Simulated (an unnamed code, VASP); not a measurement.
One calculation of Ga, two programs

INCAR

```
SYSTEM = Ga
  ALGO = Normal
  EDIFF = 1E-7
  ENCUT = 520
  GGA = PE
  ISIF = 2
  ISMEAR = -1
  LASPH = .TRUE.
  LCHARG = .FALSE.
  LREAL = .FALSE.
  LWAVE = .FALSE.
  NBANDS = 12
  NELM = 80
  PREC = Accurate
  SIGMA = 0.05
```

The input KPOINTS:

```
k-points
0
G
  14 14 16
  0 0 0
```

POSCAR

```
Ga
1.0
   -1.3676700000      1.4122500000      2.2290000000
    1.4122500000     -1.3676700000      2.2290000000
    1.3957500000      1.3957500000     -2.2009200000
Ga
1
Direct
    0.0000000000      0.0000000000      0.0000000000
```

Input for the unnamed code:

```yaml
crystal:
  lattice:
    - [-1.36767, 1.41225, 2.229]
    - [1.41225, -1.36767, 2.229]
    - [1.39575, 1.39575, -2.20092]
  atoms:
    - { symbol: Ga, position: [0.0, 0.0, 0.0] }
kpoints:
  mp_grid: { grid: [14, 14, 16] }
scf:
  occupations: { method: fermi_dirac, width: 0.05 }
hamiltonian:
  xc: pbe
  pseudopotentials: { kind: all_electron, lapw: { basis_error: 0.00025 } }
output:
  forces: true
  stress: true
  eigenvalues: true
```

Change from the starting cell: equal xy, yz and zx shear strains of +2 %.

Alike in both runs: task single point; functional PBE; k mesh 14 × 14 × 16; occupations fermi-dirac, width 0.05 eV; no spin polarisation.

|  | VASP | unnamed code |
| --- | --- | --- |
| version | VASP 6.6.1 | unnamed code |
| potentials or method | VASP PAW PBE potentials, release 64 (Ga_d), cutoff 520 eV | all-electron LAPW, scalar-relativistic |

VASP gave:

| Quantity | Value |
| --- | --- |
| pressure (GPa) | 4.4 |
| traceless stress, the component that is largest in VASP (GPa) | -0.52 |

Which values does the unnamed code return?

Pressure (GPa): 4.3; traceless stress, the component that is largest in VASP (GPa): -0.49.

The unnamed code ran all-electron here, and VASP with PAW potentials.
